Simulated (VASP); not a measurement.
# CdSnO2 (P-6m2) in VASP: relaxation of cell and atoms with PBE

Aim: the relaxation of cell and atoms of CdSnO2 with PBE.

All numbers are computed with VASP 6.6.1; they aren't measurements. Logs are shortened: lines on timing, memory, paths and dates and some standing lists are left out, and cuts for length are marked.

### 1 The cell of the first run

The structure is hexagonal, space group P-6m2 (No. 187). The conventional cell has a = 3.701 Å, b = 3.701 Å, c = 6.461 Å, α = 90.00°, β = 90.00°, γ = 120.00°. Within 3.9 Å of Cd (site symmetry -6m2) lie 6 O at 2.95 Å and 2 Sn at 3.23 Å and 6 Cd at 3.70 Å. Within 3.3 Å of Sn (site symmetry -6m2) lie 6 O at 2.45 Å and 2 Cd at 3.23 Å. Within 3.2 Å of O (site symmetry 3m) lie 1 O at 2.40 Å and 3 Sn at 2.45 Å and 3 Cd at 2.95 Å.

The cell was generated, and may not be a known phase.

### 2 Relaxation of cell and atoms, PBE

File INCAR:

```
  PREC = Accurate
  ENCUT = 600
  EDIFF = 1E-7
  ISMEAR = 0
  SIGMA = 0.15
  LREAL = F
  LASPH = T
  NELM = 120
  ALGO = Normal
  ISIF = 3
  LWAVE = F
  LCHARG = F
  GGA = PE
  IBRION = 2
  NSW = 36
  EDIFFG = -0.08
  GGA_COMPAT = F
  NELMIN = 4
```

File KPOINTS:

```
regular mesh
0
Gamma
  4 4 2
```

File POSCAR:

```
CdSnO2
1.0
    3.7006097600      0.0000000000      0.0000000000
   -1.8503048800      3.2048220600      0.0000000000
    0.0000000000      0.0000000000      6.4607929600
Cd Sn O
1 1 2
Direct
    0.3333333300      0.6666666700      0.0000000000
    0.3333333300      0.6666666700      0.5000000000
    0.0000000000      0.0000000000      0.6854406600
    0.0000000000      0.0000000000      0.3145593400
```

Potentials or basis: VASP PAW PBE potentials, release 64 (Cd, Sn_d, O).

On the command line:

```bash
$ cat potpaw_PBE.64/Cd/POTCAR potpaw_PBE.64/Sn_d/POTCAR potpaw_PBE.64/O/POTCAR > POTCAR
$ mpirun -np 1 vasp_std > vasp.out
```

OUTCAR:

```text
PREC = Accurate
   ENCUT = 600
   EDIFF = 1E-7
   ISMEAR = 0
   LREAL = F
   LASPH = T
   NELM = 120
   ISIF = 3
   GGA = PE
   IBRION = 2
   NSW = 36
   EDIFFG = -0.08
   NELMIN = 4

 ion  position               nearest neighbor table
   1  0.333  0.667  0.000-   2 3.23   2 3.23
   2  0.333  0.667  0.500-   3 2.45   4 2.45   3 2.45   4 2.45   3 2.45   4 2.45   1 3.23   1 3.23

   3  0.000  0.000  0.685-   2 2.45   2 2.45   2 2.45
   4  0.000  0.000  0.315-   2 2.45   2 2.45   2 2.45

  LATTYP: Found a hexagonal cell.
 ALAT       =     3.7006097600
 C/A-ratio  =     1.7458725397

  Lattice vectors:

 A1 = (   3.7006097600,   0.0000000000,   0.0000000000)
 A2 = (  -1.8503048800,   3.2048220600,   0.0000000000)
 A3 = (   0.0000000000,   0.0000000000,   6.4607929600)

Analysis of symmetry for initial positions (statically):
=====================================================================
 Subroutine PRICEL returns:
 Original cell was already a primitive cell.

 Routine SETGRP: Setting up the symmetry group for a
 hexagonal supercell.

 Subroutine GETGRP returns: Found 12 space group operations
 (whereof 12 operations were pure point group operations)
 out of a pool of 24 trial point group operations.

The static configuration has the point symmetry D_3h.

Analysis of symmetry for dynamics (positions and initial velocities):
=====================================================================
 Subroutine PRICEL returns:
 Original cell was already a primitive cell.

 Routine SETGRP: Setting up the symmetry group for a
 hexagonal supercell.

 Subroutine GETGRP returns: Found 12 space group operations
 (whereof 12 operations were pure point group operations)
 out of a pool of 24 trial point group operations.

The dynamic configuration has the point symmetry D_3h.

 Subroutine INISYM returns: Found 12 space group operations
 (whereof 12 operations are pure point group operations),
 and found     1 'primitive' translations

----------------------------------------------------------------------------------------

                                     Primitive cell

  volume of cell :      76.6237

  direct lattice vectors                    reciprocal lattice vectors
     3.700609760  0.000000000  0.000000000     0.270225737  0.156014902  0.000000000
    -1.850304880  3.204822060  0.000000000     0.000000000  0.312029804  0.000000000
     0.000000000  0.000000000  6.460792960     0.000000000  0.000000000  0.154779763

  length of vectors
     3.700609760  3.700609759  6.460792960     0.312029804  0.312029804  0.154779763

  position of ions in fractional coordinates (direct lattice)
     0.333333330  0.666666670  0.000000000
     0.333333330  0.666666670  0.500000000
     0.000000000  0.000000000  0.685440660
     0.000000000  0.000000000  0.314559340

  ion indices of the primitive-cell ions
   primitive index   ion index
                 1           1
                 2           2
                 3           3
                 4           4

----------------------------------------------------------------------------------------

 KPOINTS: regular mesh

Automatic generation of k-mesh.
 Grid dimensions read from file:
 generate k-points for:    4    4    2

 Generating k-lattice:

  Cartesian coordinates                     Fractional coordinates (reciprocal lattice)
     0.067556434  0.039003726  0.000000000     0.250000000 -0.000000000  0.000000000
     0.000000000  0.078007451  0.000000000     0.000000000  0.250000000  0.000000000
     0.000000000  0.000000000  0.077389881     0.000000000  0.000000000  0.500000000

  Length of vectors
     0.078007451  0.078007451  0.077389881

  Shift w.r.t. Gamma in fractional coordinates (k-lattice)
     0.000000000  0.000000000  0.000000000

 Subroutine IBZKPT returns following result:
 ===========================================

 Found      8 irreducible k-points:

 Following reciprocal coordinates:
            Coordinates               Weight
  0.000000  0.000000  0.000000      1.000000
  0.250000 -0.000000  0.000000      6.000000
  0.500000 -0.000000  0.000000      3.000000
  0.250000  0.250000  0.000000      6.000000
  0.000000  0.000000  0.500000      1.000000
  0.250000 -0.000000  0.500000      6.000000
  0.500000 -0.000000  0.500000      3.000000
  0.250000  0.250000  0.500000      6.000000
   k-points           NKPTS =      8   k-points in BZ     NKDIM =      8   number of bands    NBANDS=     23
   number of dos      NEDOS =    301   number of ions     NIONS =      4
   total plane-waves  NPLWV =  48600
   dimension x,y,z NGX =    30 NGY =   30 NGZ =   54
   dimension x,y,z NGXF=    60 NGYF=   60 NGZF=  108
   ions per type =               1   1   2
   NGX,Y,Z   is equivalent  to a cutoff of  13.48, 13.48, 13.90 a.u.
   NGXF,Y,Z  is equivalent  to a cutoff of  26.95, 26.95, 27.79 a.u.
 SYSTEM =  unknown system
   PREC   = accura    normal or accurate (medium, high low for compatibility)
   ISTART =      0    job   : 0-new  1-cont  2-samecut
   ICHARG =      2    charge: 1-file 2-atom 10-const
   ISPIN  =      1    spin polarized calculation?
   LNONCOLLINEAR =      F non collinear calculations
   LSORBIT =      F    spin-orbit coupling
   LASPH  =      T    aspherical Exc in radial PAW
   ENCUT  =  600.0 eV  44.10 Ry    6.64 a.u.   7.39  7.39 12.90*2*pi/ulx,y,z
   NELM   =    120;   NELMIN=  4; NELMDL= -5     # of ELM steps
   EDIFF  = 0.1E-06   stopping-criterion for ELM
   LREAL  =      F    real-space projection
   EDIFFG = -.8E-01   stopping-criterion for IOM
   NSW    =     36    number of steps for IOM
   IBRION =      2    ionic relax: 0-MD 1-quasi-New 2-CG
   NFREE  =      1    steps in history (QN), initial steepest desc. (CG)
   ISIF   =      3    stress and relaxation
   ISYM   =      2    0-nonsym 1-usesym 2-fastsym
   POTIM  = 0.5000    time-step for ionic-motion
   TEBEG  =    0.0;   TEEND  =   0.0 temperature during run
   PSTRESS=    0.0 pullay stress
   NELECT =      38.0000    total number of electrons
   NUPDOWN=      -1.0000    fix difference up-down
   EMIN   =  10.00;   EMAX   =-10.00  energy-range for DOS
   EFERMI =   0.00;   METHOD = LEGACY
   ISMEAR =     0;   SIGMA  =   0.15  broadening in eV -4-tet -1-fermi 0-gaus
   EFERMI_NEDOS =   21; number of points for ismear=-14 and -15
   IALGO  =     38    algorithm
   IMIX   =      4    mixing-type and parameters
     AMIX     =   0.40;   BMIX     =  1.00
     AMIX_MAG =   1.60;   BMIX_MAG =  1.00
  volume/ion in A,a.u.               =      19.16       129.27
  Fermi-wavevector in a.u.,A,eV,Ry     =   1.295831  2.448765 22.846602  1.679178
  Thomas-Fermi vector in A             =   2.427326
   LORBIT       =      0    0 simple, 1 ext, 2 COOP (PROOUT), +10 PAW based schemes
   GGA     = PE    functional components
   LHFCALC =     F    Hartree Fock is set to
   AEXX    =    0.0000 exact exchange contribution
   IVDW    =     0    specifies the selected vdW correction
   LEPSILON=     F    determine dielectric tensor
   LRPA    =     F    only Hartree local field effects (RPA)
 conjugate gradient relaxation of ions
 non-spin polarized calculation
 Gauss-broadening in eV      SIGMA  =   0.15
  energy-cutoff  :      600.00
  volume of cell :       76.62
 maximum number of plane-waves:      2599
 NGX is ok and might be reduce to    30

--------------------------------------- Ionic step        1  -------------------------------------------

 number of electron      38.0000008 magnetization

 Free energy of the ion-electron system (eV)
  ---------------------------------------------------
  ext. energy  EPLUGINS =         0.00000000
  ---------------------------------------------------
  free energy    TOTEN  =       -16.00653616 eV

  energy without entropy =      -15.95522970  energy(sigma->0) =      -15.98088293

 E-fermi :   3.3402     XC(G=0):  -9.8038

 val. band max:        3.2602504727   @ k =   0.2500   0.2500   0.0000
 cond. band min:       3.4004308512   @ k =   0.2500  -0.0000   0.0000
 fundamental gap:      0.1401803785
 Fermi energy:         3.3402291021

 k-point     1 :       0.0000    0.0000    0.0000
  band No.  band energies     occupation
      1     -18.3510      2.00000
      2     -18.2973      2.00000
      3     -18.2973      2.00000
      4     -18.2731      2.00000
      5     -18.2731      2.00000
      6     -14.8362      2.00000
[... 304 lines left out ...]
  FREE ENERGIE OF THE ION-ELECTRON SYSTEM (eV)
  ---------------------------------------------------
  free  energy   TOTEN  =       -17.0300750788 eV

  energy  without entropy=      -17.0118965464  energy(sigma->0) =      -17.02098581

 E-fermi :   5.0152     XC(G=0): -10.4548

 val. band max:        5.0105413779   @ k =   0.2500  -0.0000   0.5000
 cond. band min:       5.0762995752   @ k =   0.5000  -0.0000   0.0000
 fundamental gap:      0.0657581973
 Fermi energy:         5.0152047942

 k-point     1 :       0.0000    0.0000    0.0000
  band No.  band energies     occupation
      1     -17.7952      2.00000
      2     -17.7952      2.00000
      3     -17.7760      2.00000
      4     -17.5408      2.00000
      5     -17.5408      2.00000
      6     -15.6536      2.00000
[... 197 lines left out ...]
     22       9.3039      0.00000
     23      10.0842      0.00000

[... ionic steps 4 to 18 ...]

--------------------------------------- Ionic step       19  -------------------------------------------

 number of electron      37.9999983 magnetization

------------------------ aborting loop because EDIFF is reached ----------------------------------------

  FORCE on cell =-STRESS in cart. coord.  units (eV):
  Direction    XX          YY          ZZ          XY          YZ          ZX
  --------------------------------------------------------------------------------------
  -------------------------------------------------------------------------------------
  Total        0.4413998      0.4413998      0.2343963      0.0000000      0.0000000      0.0000000
  in kB       10.6146164     10.6146164      5.6366747      0.0000000      0.0000000      0.0000000
  external PRESSURE =       8.9553025 kB  Pullay stress =       0.0000000 kB
[... 61 lines left out ...]
  energy  without entropy=      -17.4694572517  energy(sigma->0) =      -17.48191680

--------------------------------------- Ionic step       21  -------------------------------------------

 number of electron      38.0000009 magnetization

 Free energy of the ion-electron system (eV)
  ---------------------------------------------------
  ext. energy  EPLUGINS =         0.00000000
  ---------------------------------------------------
  free energy    TOTEN  =       -17.50225934 eV

  energy without entropy =      -17.47713762  energy(sigma->0) =      -17.48969848

 E-fermi :   4.6529     XC(G=0): -10.2135

 val. band max:        4.0675916050   @ k =   0.2500   0.2500   0.5000
 cond. band min:       4.6638525484   @ k =   0.5000  -0.0000   0.0000
 fundamental gap:      0.5962609435
 Fermi energy:         4.6528699351

 k-point     1 :       0.0000    0.0000    0.0000
  band No.  band energies     occupation
      1     -18.1928      2.00000
      2     -18.1928      2.00000
      3     -18.1439      2.00000
      4     -17.9158      2.00000
      5     -17.9158      2.00000
      6     -15.9290      2.00000
[... 228 lines left out ...]
  FREE ENERGIE OF THE ION-ELECTRON SYSTEM (eV)
  ---------------------------------------------------
  free  energy   TOTEN  =       -17.5022593392 eV

  energy  without entropy=      -17.4771376231  energy(sigma->0) =      -17.48969848

 reached required accuracy - stopping structural energy minimisation
```

Run time: 7.8 min. Hardware: 1 thread of Intel Xeon 8481C, shared host; peak memory 0.24 GiB.

What came out:

- Free energy: -17.5023 eV
- Relaxed volume: 17.04 Å³/atom
- Relaxed cell: a = 3.129 Å, b = 3.129 Å, c = 8.041 Å, α = 90.00°, β = 90.00°, γ = 120.00°
- Space group after relaxing (to 0.1 Å): P-6m2 (No. 187)
- Energy gained by relaxing: 373.9 meV/atom
- Ionic steps: 21
- Pressure after relaxing: 0.3 GPa
- Largest force after relaxing: 0.017 eV/Å
- Band gap on the k mesh: zero (bands 19 and 20 overlap by 2.61 eV)

Forces in eV/Å, atoms in the order of the input:
```
Cd   0.000  0.000  0.000
Sn   0.000  0.000  0.000
O    0.000  0.000  0.017
O    0.000  0.000 -0.017
```

Stress tensor (GPa, compression positive):
```
0.14 0.00 0.00
0.00 0.14 0.00
0.00 0.00 0.51
```

Step by step:
```
step  energy change (eV)  largest force (eV/Å)  pressure (GPa)  volume (Å³)
   1              0.0000                0.9040           -9.32        76.62
   2             -0.9033                0.4386           -2.69        64.75
   3             -1.0235                0.2080            3.07        60.32
   4             -1.0241                0.1936            3.66        59.95
   5             -1.1066                0.6247           -0.25        61.49
   6             -1.1078                0.5412            0.14        61.32
   7             -1.1422                0.6166           -0.01        61.66
   8             -1.2468                0.4626            0.17        62.64
   9             -1.3970                0.4648            3.31        64.42
  10              0.1487                7.8544           22.64        67.30
  11             -1.3370                1.3903            5.46        64.58
  12             -1.3426                1.2737            5.18        64.50
  13             -1.4237                0.6218            2.74        65.54
  14             -1.4670                0.3217           -0.85        67.31
  15             -1.4675                0.2413           -0.54        67.14
  16             -1.4724                0.2427           -0.29        67.05
  17             -1.4815                0.2443            0.49        66.77
  18             -1.4719                0.2434            2.25        66.18
  19             -1.4827                0.2417            0.90        66.63
  20             -1.4878                0.1776            0.73        67.01
  21             -1.4957                0.0173            0.26        68.16
```

Final structure:
```
CELL_PARAMETERS angstrom
3.12865 0.00000 0.00000
-1.56432 2.70949 0.00000
0.00000 0.00000 8.04104
ATOMIC_POSITIONS crystal
Cd 0.33333 0.66667 0.00000
Sn 0.33333 0.66667 0.50000
O 0.00000 0.00000 0.65414
O 0.00000 0.00000 0.34586
```

Caveat: the k points lie up to 0.58 Å⁻¹ apart in the final cell, too coarse for converged energies and pressures of a metal; a cell axis changed by over 15 % at a fixed basis, so the end point is rough; spin-orbit coupling is left out, which moves the levels of the heavy elements.

The gap in the log of VASP goes by the Fermi energy; the results here count the filled bands.